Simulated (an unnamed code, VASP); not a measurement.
Zr in VASP and in the unnamed code

```
Zr
1.0
     3.06657    0.00000    0.00000
    -1.53328    2.65573    0.00000
     0.00000    0.00000   21.75408
Zr
3
Direct
  0.33333 0.66667 0.32178
  0.66667 0.33333 0.43546
  0.33333 0.66667 0.56348
```

Alike in both runs: task single point; functional LDA; k mesh 12 × 12 × 1; occupations methfessel-paxton of order 1, width 0.1 eV; no spin polarisation.

```csv
,VASP,unnamed code
version,VASP 6.6.1,unnamed code
potentials or method,"VASP PAW LDA potentials, release 64 (Zr_sv), cutoff 400 eV","scalar-relativistic, plane waves, PAW"
valence electrons in the cell,36,36
```

|  | VASP | unnamed code | unnamed code less VASP |
| --- | --- | --- | --- |
| gap on the k mesh at the Fermi level (eV) | none | none | - |
| rms of the force components (eV/Å) | 0.335 | 0.334 | -0.0006 |

LDA's correlation is that of Perdew and Zunger in VASP and of Perdew and Wang (1992) in the unnamed code. Atom by atom the forces differ by 0.004 eV/Å (rms over components). A gap of «none» marks a metal or a gap that the smearing closes. The unnamed code's warnings: vacuum below fermi, xc potential rough in thin density.

Time and hardware:

|  | VASP | unnamed code |
| --- | --- | --- |
| wall time | not given | 7.6 s |
| run on | 1 core | 2 threads |
| processor | Intel Xeon Platinum 8375C (Ice Lake) | AMD EPYC 7R43 (Zen 3) |
| launch command | `mpirun -np 1 vasp_std > vasp.out` | `dft run input.yaml --threads 2 --pin off --max-ram 5120MiB --backend cpu --events-out ev --progress --plain --runs-dir out` |

Each run was timed once on a host shared with other jobs, which can slow it. A run may also have computed things that aren't shown. The unnamed code was a development build. These times show the scale of the cost.
